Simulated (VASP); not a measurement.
# Zn15O16 (a cell with a defect) in VASP: notebook

Zn15O16 (a cell with a defect) is run at these levels: PBE; tasks: single point.

Everything below comes from runs of VASP 6.6.1. Logs are shortened: lines on timing, memory, paths and dates and some standing lists are left out, and cuts for length are marked.

## 1. The cell of the first run

The cell holds a defect, 31 atoms: a = 6.559 Å, b = 6.559 Å, c = 10.586 Å, α = 90.00°, β = 90.00°, γ = 120.00°.

## 2. Single point, PBE

INCAR reads:

```
SYSTEM = Zn15O16
  PREC = Accurate
  ENCUT = 520
  EDIFF = 1E-6
  ISMEAR = -1
  SIGMA = 0.01
  LREAL = Auto
  LASPH = .TRUE.
  NELM = 120
  ALGO = Normal
  ISIF = 2
  LWAVE = .FALSE.
  LCHARG = .FALSE.
  GGA = PE
  NELECT = 278.0
  NBANDS = 159
  GGA_COMPAT = .FALSE.
```

KPOINTS reads:

```
Automatic mesh
0
G
  1 1 1
  0 0 0
```

POSCAR reads:

```
Zn15O16
1.0
    6.5588355000      0.0000000000      0.0000000000
   -3.2794177500      5.6801181700      0.0000000000
    0.0000000000      0.0000000000     10.5863357400
Zn O
15 16
Direct
    0.4142409995      0.2094486355      0.2913552031
    0.1752778933      0.3351393304      0.0102874123
    0.3247477091      0.1622610608      0.7431391931
    0.1457450969      0.3210545882      0.4946037164
    0.3444680656      0.6734745450      0.2565192590
    0.1740841966      0.8402078719      0.0098204896
    0.3284105369      0.6649639826      0.7454903372
    0.1431180636      0.8243557370      0.4938986566
    0.8563338049      0.1754752226      0.2470639572
    0.6605850697      0.3305802703     -0.0177950147
    0.8327247627      0.1614563241      0.7553950863
    0.8554508469      0.6821474279      0.2466392588
    0.6638305737      0.8327900685      0.0026900715
    0.8315888174      0.6711902615      0.7552349742
    0.6681595489      0.8343583458      0.4912738579
    0.3282471565      0.1639221178      0.4627791070
    0.1956181771      0.3443005835      0.1954610217
    0.3145785130      0.1575187299      0.9372809671
    0.1574615275      0.3307975193      0.6856525410
    0.3241393693      0.6630774021      0.4433479265
    0.1931567114      0.8502201636      0.1946846435
    0.3338812852      0.6674875217      0.9334151346
    0.1561101170      0.8266585059      0.6851501953
    0.8320578341      0.1538457430      0.4265527857
    0.6837726907      0.3421603111      0.1785883281
    0.8448968905      0.1643821435      0.9484041737
    0.6628317787      0.3313513810      0.7672627432
    0.8284319500      0.6748401856      0.4262708184
    0.6715057815      0.8370074104      0.1864546004
    0.8434802157      0.6810312540      0.9480672299
    0.6657155637      0.8334372382      0.6846955526
```

Potentials or basis: VASP PAW PBE potentials, release 64 (Zn, O).

Launch:

```sh
> cat potpaw_PBE.64/Zn/POTCAR potpaw_PBE.64/O/POTCAR > POTCAR
> mpirun -np 1 vasp_gam > vasp.out
```

OUTCAR:

```text
SYSTEM = Zn15O16
   PREC = Accurate
   ENCUT = 520
   EDIFF = 1E-6
   ISMEAR = -1
   LREAL = Auto
   LASPH = .TRUE.
   NELM = 120
   ISIF = 2
   GGA = PE
   NELECT = 278.0

 ion  position               nearest neighbor table
   1  0.414  0.209  0.291-  16 1.88  25 1.94  17 2.27  21 2.30  12 3.04
   2  0.175  0.335  0.010-  18 1.96  17 1.96  26 1.99  22 2.06
   3  0.325  0.162  0.743-  27 1.94  19 2.00  23 2.00  18 2.06
   4  0.146  0.321  0.495-  24 1.92  16 1.96  20 2.02  19 2.02
   5  0.344  0.673  0.257-  21 1.98  17 1.98  20 1.98  29 2.00
   6  0.174  0.840  0.010-  21 1.96  18 1.96  30 1.99  22 2.06
   7  0.328  0.665  0.745-  22 1.99  19 2.00  23 2.00  31 2.02
   8  0.143  0.824  0.494-  28 1.93  16 1.96  20 2.02  23 2.03
   9  0.856  0.175  0.247-  24 1.91  17 2.00  29 2.03  25 2.06
  10  0.661  0.331  0.982-  18 2.02  26 2.02  30 2.02  25 2.08  27 2.28
  11  0.833  0.161  0.755-  27 1.93  19 1.99  31 2.01  26 2.04
  12  0.855  0.682  0.247-  28 1.91  21 2.00  29 2.03  25 2.06   1 3.04
  13  0.664  0.833  0.003-  29 1.95  30 1.97  26 1.97  22 2.01
  14  0.832  0.671  0.755-  27 1.93  23 1.99  31 2.01  30 2.04
  15  0.668  0.834  0.491-  24 1.94  28 1.94  20 2.02  31 2.05
  16  0.328  0.164  0.463-   1 1.88   8 1.96   4 1.96
  17  0.196  0.344  0.195-   2 1.96   5 1.98   9 2.00   1 2.27
  18  0.315  0.158  0.937-   6 1.96   2 1.96  10 2.02   3 2.06
  19  0.157  0.331  0.686-  11 1.99   7 2.00   3 2.00   4 2.02
  20  0.324  0.663  0.443-   5 1.98   8 2.02   4 2.02  15 2.02
  21  0.193  0.850  0.195-   6 1.96   5 1.98  12 2.00   1 2.30
  22  0.334  0.667  0.933-   7 1.99  13 2.01   6 2.06   2 2.06
  23  0.156  0.827  0.685-  14 1.99   7 2.00   3 2.00   8 2.03
  24  0.832  0.154  0.427-   9 1.91   4 1.92  15 1.94
  25  0.684  0.342  0.179-   1 1.94   9 2.06  12 2.06  10 2.08
  26  0.845  0.164  0.948-  13 1.97   2 1.99  10 2.02  11 2.04
  27  0.663  0.331  0.767-  11 1.93  14 1.93   3 1.94  10 2.28
  28  0.828  0.675  0.426-  12 1.91   8 1.93  15 1.94
  29  0.672  0.837  0.186-  13 1.95   5 2.00   9 2.03  12 2.03
  30  0.843  0.681  0.948-  13 1.97   6 1.99  10 2.02  14 2.04
  31  0.666  0.833  0.685-  14 2.01  11 2.01   7 2.02  15 2.05

  LATTYP: Found a hexagonal cell.
 ALAT       =     6.5588355000
 C/A-ratio  =     1.6140572118

  Lattice vectors:

 A1 = (   6.5588355000,   0.0000000000,   0.0000000000)
 A2 = (  -3.2794177500,   5.6801181700,   0.0000000000)
 A3 = (   0.0000000000,   0.0000000000,  10.5863357400)

Analysis of symmetry for initial positions (statically):
=====================================================================
 Subroutine PRICEL returns:
 Original cell was already a primitive cell.

 Routine SETGRP: Setting up the symmetry group for a
 hexagonal supercell.

 Subroutine GETGRP returns: Found  1 space group operations
 (whereof  1 operations were pure point group operations)
 out of a pool of 24 trial point group operations.

The static configuration has the point symmetry C_1 .

Analysis of symmetry for dynamics (positions and initial velocities):
=====================================================================
 Subroutine PRICEL returns:
 Original cell was already a primitive cell.

 Routine SETGRP: Setting up the symmetry group for a
 hexagonal supercell.

 Subroutine GETGRP returns: Found  1 space group operations
 (whereof  1 operations were pure point group operations)
 out of a pool of 24 trial point group operations.

The dynamic configuration has the point symmetry C_1 .

 Subroutine INISYM returns: Found  1 space group operations
 (whereof  1 operations are pure point group operations),
 and found     1 'primitive' translations

----------------------------------------------------------------------------------------

                                     Primitive cell

  volume of cell :     394.3935

  direct lattice vectors                    reciprocal lattice vectors
     6.558835500  0.000000000  0.000000000     0.152466089  0.088026338  0.000000000
[... 46 lines left out ...]
   TEBEG  =    0.0;   TEEND  =   0.0 temperature during run
   PSTRESS=    0.0 pullay stress
   NELECT =     278.0000    total number of electrons
   NUPDOWN=      -1.0000    fix difference up-down
   EMIN   =  10.00;   EMAX   =-10.00  energy-range for DOS
   EFERMI =   0.00;   METHOD = LEGACY
   ISMEAR =    -1;   SIGMA  =   0.01  broadening in eV -4-tet -1-fermi 0-gaus
   EFERMI_NEDOS =   21; number of points for ismear=-14 and -15
   IALGO  =     38    algorithm
   IMIX   =      4    mixing-type and parameters
     AMIX     =   0.40;   BMIX     =  1.00
     AMIX_MAG =   1.60;   BMIX_MAG =  1.00
  volume/ion in A,a.u.               =      12.72        85.85
  Fermi-wavevector in a.u.,A,eV,Ry     =   1.456956  2.753248 28.881379  2.122721
  Thomas-Fermi vector in A             =   2.573814
   LORBIT       =      0    0 simple, 1 ext, 2 COOP (PROOUT), +10 PAW based schemes
   GGA     = PE    functional components
   LHFCALC =     F    Hartree Fock is set to
   AEXX    =    0.0000 exact exchange contribution
   IVDW    =     0    specifies the selected vdW correction
   LEPSILON=     F    determine dielectric tensor
   LRPA    =     F    only Hartree local field effects (RPA)
 non-spin polarized calculation
  energy-cutoff  :      520.00
  volume of cell :      394.39
 maximum number of plane-waves:      5306
 NGX is ok and might be reduce to    50
   NGX = 25   NGY = 25   NGZ = 39

 number of electron     278.0000037 magnetization

 Free energy of the ion-electron system (eV)
  ---------------------------------------------------
  ext. energy  EPLUGINS =         0.00000000
  ---------------------------------------------------
  free energy    TOTEN  =      -129.27917249 eV

  energy without entropy =     -129.27917204  energy(sigma->0) =     -129.27917227

 E-fermi :   1.4637     XC(G=0): -10.4909

 val. band max:        1.3226856112   @ k =   0.0000   0.0000   0.0000
 cond. band min:       1.6047112886   @ k =   0.0000   0.0000   0.0000
 fundamental gap:      0.2820256775
 Fermi energy:         1.4636982803

 k-point     1 :       0.0000    0.0000    0.0000
  band No.  band energies     occupation
      1     -17.0854      2.00000
      2     -16.7367      2.00000
      3     -16.5764      2.00000
      4     -16.5114      2.00000
      5     -16.4873      2.00000
      6     -16.4431      2.00000
[... 143 lines left out ...]
    150       6.6671      0.00000
    151       6.6842      0.00000
 [bands above 151 left out]

------------------------ aborting loop because EDIFF is reached ----------------------------------------

  FORCE on cell =-STRESS in cart. coord.  units (eV):
  Direction    XX          YY          ZZ          XY          YZ          ZX
  --------------------------------------------------------------------------------------
  -------------------------------------------------------------------------------------
  Total       23.0113262     23.8223032     10.5169662     -0.7126198     -1.2198665     -2.1543650
  in kB       93.4808083     96.7753069     42.7239391     -2.8949344     -4.9555645     -8.7518545
  external PRESSURE =      77.6600181 kB  Pullay stress =       0.0000000 kB

 VOLUME and BASIS-vectors are now :
 -----------------------------------------------------------------------------
  energy-cutoff  :      520.00
  volume of cell :      394.39
      direct lattice vectors                 reciprocal lattice vectors
     6.558835500  0.000000000  0.000000000     0.152466089  0.088026338  0.000000000
    -3.279417750  5.680118170  0.000000000     0.000000000  0.176052675  0.000000000
     0.000000000  0.000000000 10.586335740     0.000000000  0.000000000  0.094461391

 POSITION                                       TOTAL-FORCE (eV/Angst)
 -----------------------------------------------------------------------------------
      2.03007      1.18969      3.08438        -0.431594     -0.271060     -0.478078
      0.05056      1.90363      0.10891        -0.000317      0.018438      0.021433
      1.59785      0.92166      7.86712        -0.007778     -0.003789      0.022935
     -0.09695      1.82363      5.23604         0.034453      0.029836      0.016410
      0.05071      3.82542      2.71560         0.013242      0.003485      0.028986
     -1.61360      4.77248      0.10396         0.016204     -0.007952      0.021484
[... 23 lines left out ...]
      3.29886      3.86834     10.03656         0.030538      0.014607     -0.005218
      1.63313      4.73402      7.24842        -0.002920     -0.001885      0.005875
 -----------------------------------------------------------------------------------
    total drift:                                0.012477      0.000921      0.010593

  FREE ENERGIE OF THE ION-ELECTRON SYSTEM (eV)
  ---------------------------------------------------
  free  energy   TOTEN  =      -129.2791724935 eV

  energy  without entropy=     -129.2791720396  energy(sigma->0) =     -129.27917227
```

Wall time 2.4 min (1 thread of Intel Xeon Platinum 8559C (Emerald Rapids), shared host); peak memory 0.43 GiB.

Results:

* Free energy: -129.2792 eV
* Largest force: 0.699 eV/Å

Forces in eV/Å, atoms in the order of the input:
```
Zn  -0.432 -0.271 -0.478
Zn   0.000  0.018  0.021
Zn  -0.008 -0.004  0.023
Zn   0.034  0.030  0.016
Zn   0.013  0.003  0.029
Zn   0.016 -0.008  0.021
Zn   0.008  0.003  0.010
Zn   0.045  0.016  0.020
Zn  -0.074  0.007  0.013
Zn   0.020  0.012  0.014
Zn   0.028 -0.002 -0.017
Zn  -0.031 -0.070  0.021
Zn   0.000 -0.001 -0.005
Zn   0.013  0.026 -0.018
Zn  -0.007 -0.001  0.045
O    0.031  0.022 -0.104
O    0.094 -0.049  0.088
O    0.028  0.014  0.013
O    0.035  0.010  0.008
O    0.027  0.011  0.052
O    0.008  0.121  0.097
O   -0.015 -0.010  0.055
O    0.030  0.027  0.012
O   -0.017  0.040  0.077
O    0.040  0.023 -0.149
O    0.027  0.017 -0.007
O    0.015  0.010  0.019
O    0.038 -0.011  0.085
O    0.004  0.002  0.035
O    0.031  0.015 -0.005
O   -0.003 -0.002  0.006
```

Levels at points of the mesh, in eV from the Fermi level:
```csv
k point,band 135,band 136,band 137,band 138,band 139,band 140,band 141,band 142,band 143,band 144
"(0.00, 0.00, 0.00)",-0.88,-0.84,-0.78,-0.27,-0.14,0.14,2.61,2.98,4.49,4.58
```

Caveat: the k points lie up to 1.11 Å⁻¹ apart, too coarse for converged energies, forces and pressures; the cell carries a net charge on a neutralising background, which shifts energy and pressure; the cell is charged against a uniform background, so pressure and absolute levels hang on convention.

## 3. Single point, PBE

INCAR reads:

```
SYSTEM = Zn15O16
ALGO = Normal
EDIFF = 1E-6
ENCUT = 520
GGA = PE
GGA_COMPAT = .FALSE.
ISIF = 2
ISMEAR = -1
LASPH = .TRUE.
LCHARG = .FALSE.
LREAL = Auto
LWAVE = .FALSE.
NBANDS = 159
NELECT = 278.0
NELM = 120
PREC = Accurate
SIGMA = 0.01
```

KPOINTS reads:

```
k-points
0
G
  1 1 1
  0 0 0
```

POSCAR reads:

```
Zn15O16
1.0
    6.5588355000      0.0000000000      0.0000000000
   -3.2794177500      5.6801181700      0.0000000000
    0.0000000000      0.0000000000     10.5863357400
Zn O
15 16
Direct
    0.5058974540      0.2573618992      0.3385702181
    0.1777589099      0.3366940516      0.0105562494
    0.3269625340      0.1632196677      0.7394426355
    0.1405339371      0.3225029736      0.4962884353
    0.3436442535      0.6731189186      0.2545516283
    0.1763689579      0.8408687737      0.0094465169
    0.3293573807      0.6655983004      0.7461923742
    0.1365075035      0.8173817623      0.4951185310
    0.8681886847      0.1758296166      0.2429820916
    0.6569452891      0.3286815422     -0.0145926791
    0.8326042102      0.1617927607      0.7583672195
    0.8668917425      0.6942376694      0.2419996931
    0.6635812349      0.8328427083      0.0037161111
    0.8310295664      0.6703355258      0.7582116416
    0.6654313378      0.8329303825      0.4926207829
    0.3332566133      0.1660347499      0.4853217512
    0.1936167261      0.3515618760      0.1921528893
    0.3144561784      0.1575076386      0.9356081503
    0.1547970437      0.3313098326      0.6867543387
    0.3219286939      0.6625881518      0.4435956043
    0.1903110119      0.8398642171      0.1907183042
    0.3371868961      0.6691978734      0.9321305542
    0.1526806834      0.8231179106      0.6858696133
    0.8264688138      0.1528932980      0.4247395993
    0.6866286678      0.3435074661      0.1904903689
    0.8425048944      0.1655800059      0.9513499522
    0.6632622704      0.3313457473      0.7670494493
    0.8193012845      0.6655697799      0.4238434441
    0.6744950677      0.8388959274      0.1873416873
    0.8405657752      0.6773262254      0.9509221365
    0.6676925133      0.8343988379      0.6846880902
```

Potentials or basis: VASP PAW PBE potentials, release 64 (Zn, O).

Launch:

```sh
> cat potpaw_PBE.64/Zn/POTCAR potpaw_PBE.64/O/POTCAR > POTCAR
> mpirun -np 1 vasp_gam > vasp.out
```

It took 2.5 min on 1 thread of Intel Xeon Platinum 8559C (Emerald Rapids), shared host; peak memory 0.43 GiB.

Results (log left out):

```yaml
Free_energy: -128.9142 eV
Largest_force: 0.120 eV/Å
```

Forces in eV/Å, atoms in the order of the input:
```
Zn   0.035 -0.009 -0.023
Zn   0.002  0.017 -0.013
Zn  -0.012 -0.008 -0.035
Zn  -0.002  0.015  0.002
Zn   0.022  0.010  0.017
Zn   0.014 -0.005 -0.013
Zn   0.005  0.002 -0.017
Zn   0.000 -0.020  0.000
Zn  -0.013 -0.007 -0.036
Zn  -0.006 -0.004  0.036
Zn   0.020 -0.016 -0.002
Zn  -0.023 -0.016 -0.029
Zn  -0.017 -0.008 -0.022
Zn  -0.007  0.023 -0.003
Zn  -0.014 -0.016  0.031
O   -0.032 -0.006  0.115
O    0.063 -0.022  0.028
O    0.005  0.003 -0.043
O    0.003  0.009 -0.005
O    0.011  0.004  0.019
O    0.018  0.070  0.031
O   -0.013 -0.010  0.022
O    0.012  0.000 -0.004
O   -0.081  0.030  0.018
O    0.013  0.019 -0.115
O   -0.002  0.015 -0.003
O   -0.005 -0.003  0.002
O   -0.003 -0.057  0.029
O   -0.007 -0.001  0.027
O    0.015 -0.009 -0.002
O   -0.002  0.000 -0.014
```

Levels at points of the mesh, in eV from the Fermi level:
```
           k point  band 136  band 137  band 138  band 139  band 140  band 141  band 142  band 143
(0.00, 0.00, 0.00)     -0.57     -0.44     -0.41     -0.29      0.34      2.91      3.08      4.62
```

Caveat: the k points lie up to 1.11 Å⁻¹ apart, too coarse for converged energies, forces and pressures; the cell carries a net charge on a neutralising background, which shifts energy and pressure; the cell is charged against a uniform background, so pressure and absolute levels hang on convention.

## 4. Single point, PBE

INCAR reads:

```
PREC = Accurate
ENCUT = 520
EDIFF = 1E-6
ISMEAR = -1
SIGMA = 0.01
LREAL = Auto
LASPH = T
NELM = 120
ALGO = Normal
ISIF = 2
LWAVE = F
LCHARG = T
GGA = PE
LELF = T
LVHAR = T
NELECT = 278.0
NBANDS = 159
GGA_COMPAT = F
```

KPOINTS reads:

```
regular mesh
0
Gamma
  1 1 1
```

POSCAR reads:

```
Zn15O16
1.0
    6.5588355000      0.0000000000      0.0000000000
   -3.2794177500      5.6801181700      0.0000000000
    0.0000000000      0.0000000000     10.5863357400
Zn O
15 16
Direct
    0.6335476603      0.3176627574      0.4112891473
    0.1719106622      0.3321756596      0.0026270657
    0.3325984222      0.1668724086      0.7310981996
    0.1557913688      0.3287415762      0.4994470353
    0.3326684544      0.6665093730      0.2480419160
    0.1719681983      0.8404992391      0.0025147512
    0.3279470609      0.6644499088      0.7463603266
    0.1565521005      0.8285496638      0.4994529864
    0.8610211277      0.1724455321      0.2355900154
    0.6474686592      0.3243214216      0.0137299632
    0.8271805870      0.1630772410      0.7613527662
    0.8611580775      0.6893824887      0.2357297238
    0.6571671599      0.8290158513      0.0030446796
    0.8273605685      0.6652284137      0.7612179698
    0.6661080737      0.8335895237      0.4960089240
    0.3477092228      0.1744909120      0.5091509595
    0.1794945168      0.3494309345      0.1825020524
    0.3242378294      0.1625518999      0.9310379193
    0.1489297730      0.3315466234      0.6893471149
    0.3273140402      0.6640245655      0.4392131625
    0.1793117842      0.8300325555      0.1823051004
    0.3341508914      0.6673903406      0.9307928864
    0.1492397234      0.8185062108      0.6893440922
    0.8331869841      0.1609570387      0.4262939615
    0.6822110555      0.3414911349      0.2103989572
    0.8274827770      0.1633367427      0.9531035334
    0.6672663028      0.3341595972      0.7396220177
    0.8335531356      0.6733243721      0.4264220511
    0.6692901720      0.8349741780      0.1885487150
    0.8276077695      0.6652303503      0.9529624081
    0.6656271403      0.8332814315      0.6838603250
```

Launch:

```sh
> cat potpaw_PBE.64/Zn/POTCAR potpaw_PBE.64/O/POTCAR > POTCAR
> mpirun -np 1 vasp_gam > vasp.out
```

It took 2.4 min on 1 thread of Intel Xeon Platinum 8559C (Emerald Rapids), shared host; peak memory 0.43 GiB.

The run converged. Its results:

* Free energy: -129.1886 eV
* Largest force: 0.098 eV/Å

Forces in eV/Å, atoms in the order of the input:
```
Zn  -0.002 -0.021 -0.039
Zn   0.014  0.010 -0.022
Zn  -0.034 -0.019 -0.034
Zn  -0.022 -0.004 -0.022
Zn   0.034  0.019  0.017
Zn   0.014  0.010 -0.025
Zn   0.003 -0.003 -0.018
Zn  -0.023 -0.031 -0.027
Zn  -0.030 -0.014 -0.008
Zn   0.003  0.000 -0.021
Zn   0.019 -0.022  0.009
Zn  -0.029 -0.014 -0.017
Zn  -0.011 -0.007  0.011
Zn  -0.010  0.023  0.011
Zn   0.006 -0.001 -0.024
O    0.009  0.010  0.020
O    0.087 -0.015  0.027
O   -0.010 -0.007 -0.032
O   -0.003 -0.003  0.018
O    0.010  0.009 -0.001
O    0.031  0.087  0.031
O   -0.025 -0.016  0.026
O   -0.007 -0.002  0.017
O   -0.027  0.003  0.022
O   -0.045 -0.022 -0.001
O    0.005  0.024 -0.009
O    0.032  0.022  0.013
O   -0.010 -0.008  0.022
O   -0.017 -0.011  0.045
O    0.020 -0.010 -0.009
O    0.019  0.012  0.019
```

Levels at points of the mesh, in eV from the Fermi level:
```tsv
k point	band 136	band 137	band 138	band 139	band 140	band 141	band 142	band 143
(0.00, 0.00, 0.00)	-0.74	-0.66	-0.36	-0.17	0.17	2.64	3.00	4.43
```

Caveat: the k points lie up to 1.11 Å⁻¹ apart, too coarse for converged energies, forces and pressures; the cell carries a net charge on a neutralising background, which shifts energy and pressure; the cell is charged against a uniform background, so pressure and absolute levels hang on convention.
